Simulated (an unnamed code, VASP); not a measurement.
**Sb in VASP and in the unnamed code**

INCAR

```
  PREC = Accurate
  ENCUT = 600
  EDIFF = 1E-7
  ISMEAR = -1
  SIGMA = 0.1
  LREAL = False
  LASPH = True
  NELM = 60
  ALGO = Normal
  ISIF = 3
  LWAVE = False
  LCHARG = False
  IBRION = 2
  NSW = 80
  EDIFFG = -0.01
```

Contents of KPOINTS:

```
regular mesh
0
Gamma
  11 11 11
```

The input POSCAR:

```
Sb
1.0
    0.0000000000      2.3864604735      2.3864604735
    2.3864604735      0.0000000000      2.3864604735
    2.3864604735      2.3864604735      0.0000000000
Sb
1
Direct
    0.0000000000      0.0000000000      0.0000000000
```

Input for the unnamed code:

```yaml
crystal:
  lattice:
    - [0.0, 2.3864604735, 2.3864604735]
    - [2.3864604735, 0.0, 2.3864604735]
    - [2.3864604735, 2.3864604735, 0.0]
  atoms:
    - { symbol: Sb, position: [0.0, 0.0, 0.0] }
hamiltonian:
  xc: lda
  pseudopotentials:
    kind: paw
    paw:
      Sb: "pseudopotentials/Sb.paw"
basis:
  ecutwfc: 420
  fft_grid_basis: typed
kpoints:
  mp_grid: { grid: [11, 11, 11], shift: [0, 0, 0] }
magnetization:
  spin_polarized: false
scf:
  occupations: { method: fermi_dirac, width: 0.1 }
relax:
  max_steps: 60
  f_tol: 0.01
  cell: {}
```

Alike in both runs: task relaxation of cell and atoms; functional LDA; k mesh 11 × 11 × 11; occupations fermi-dirac, width 0.1 eV; no spin polarisation.

|  | VASP | unnamed code |
| --- | --- | --- |
| version | VASP 6.6.1 | unnamed code |
| potentials or method | VASP PAW LDA potentials, release 64 (Sb), cutoff 600 eV | plane waves (420 eV) with PAW, scalar-relativistic |
| valence electrons in the cell | 5 | 15 |

```tsv
	VASP	unnamed code	unnamed code less VASP
relaxed volume (Å³/atom)	25.76	25.71	-0.050
relaxed cell length with the largest relative difference (Å)	3.315	3.313	-0.0022
```

LDA's correlation is that of Perdew and Zunger in VASP and of Perdew and Wang (1992) in the unnamed code. VASP's potentials hold 5 valence electrons a cell and the unnamed code's 15, so a difference there can come from the potentials and not from the codes.

Neither program's run includes spin-orbit coupling.
